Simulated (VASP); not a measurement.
Wanted: the native input for a VASP 6.6.1 run.

```
Task                   : single point
Functional             : PBE
Potentials or basis    : VASP PAW PBE potentials, release 64 (Al, N, Si)
Cutoff                 : 520 eV
k mesh                 : 1 × 1 × 1, shifted
Occupations            : gaussian, width 0.01 eV
Spin                   : no spin polarisation
Dipole correction      : no
Further INCAR settings : LREAL = Auto; ALGO = Normal; EDIFF = 1e-06; NBANDS = 82
```

The structure of Al16SiN14 (a cell with a defect) lies in POSCAR:

```
Al16SiN14
1.0
    6.2595139086      0.0000000608      0.0000000000
   -3.1297570086      5.4208980308      0.0000000000
    0.0000000000      0.0000000000     10.0348065900
Al N Si
16 14 1
Direct
    0.3103562534      0.1476590208      0.2528394779
    0.1804984304      0.3348006278      0.4996760893
    0.3378870948      0.1724447559      0.7542070748
    0.1590599327      0.3330530000      1.0057313189
    0.3122231844      0.6638945082      0.2597096923
    0.2354245218      0.8665091464      0.5157040962
    0.3386611142      0.6630302253      0.7533410902
    0.1759138814      0.8426603236      1.0077218153
    0.8128180225      0.1620418460      0.2563869478
    0.6828079222      0.3347149946      0.5088363420
    0.8441658248      0.1696648376      0.7507364308
    0.6499750094      0.3127237876      0.9941012440
    0.7868350862      0.6462669508      0.1878634570
    0.6866217407      0.8393962355      0.5083233821
    0.8463141806      0.6703338267      0.7542581931
    0.6519522841      0.8411820670      0.9934215196
    0.3622348285      0.1840818488      0.4400984136
    0.1483451253      0.3275920316      0.1946169839
    0.3201464278      0.1679339484      0.9400550683
    0.1753787478      0.3340777078      0.6902523512
    0.3626592916      0.6736014979      0.4472706029
    0.3210068213      0.6625917354      0.9398718368
    0.1845888350      0.8399472894      0.7013789902
    0.8410400358      0.1670460039      0.4469223796
    0.6289609273      0.3004357625      0.1786552586
    0.8331440095      0.1699909463      0.9373163501
    0.6747503028      0.3341476607      0.7005083810
    0.6325651870      0.8360085258      0.1783350819
    0.8261851222      0.6647610356      0.9572210384
    0.6768103191      0.8322333041      0.7001654662
    0.8994508752      0.6929371164      0.3982343226
```

The input as run:

INCAR

```
SYSTEM = Al16SiN14
  PREC = Accurate
  ENCUT = 520
  EDIFF = 1E-6
  ISMEAR = 0
  SIGMA = 0.01
  LREAL = Auto
  LASPH = .True.
  NELM = 120
  ALGO = Normal
  ISIF = 2
  LWAVE = .False.
  LCHARG = .False.
  GGA = PE
  NBANDS = 82
  GGA_COMPAT = .False.
```

KPOINTS

```
Automatic mesh
0
Gamma
  1 1 1
  0.25 0.25 0.25
```

Potentials or basis: VASP PAW PBE potentials, release 64 (Al, N, Si).

Run with:

```sh
$ cat potpaw_PBE.64/Al/POTCAR potpaw_PBE.64/N/POTCAR potpaw_PBE.64/Si/POTCAR > POTCAR
$ mpirun -np 1 vasp_std > vasp.out
```

Results of the run:

```yaml
Pressure: 7.8 GPa
Largest_force: 0.343 eV/Å
Band_gap_on_the_k_mesh: 1.35 eV
```

Caveat: the k points lie up to 0.58 Å⁻¹ apart.

It took 9.9 min on 1 thread of Intel(R) Xeon(R) Processor (Emerald Rapids), on a shared host, peak memory 0.48 GiB.
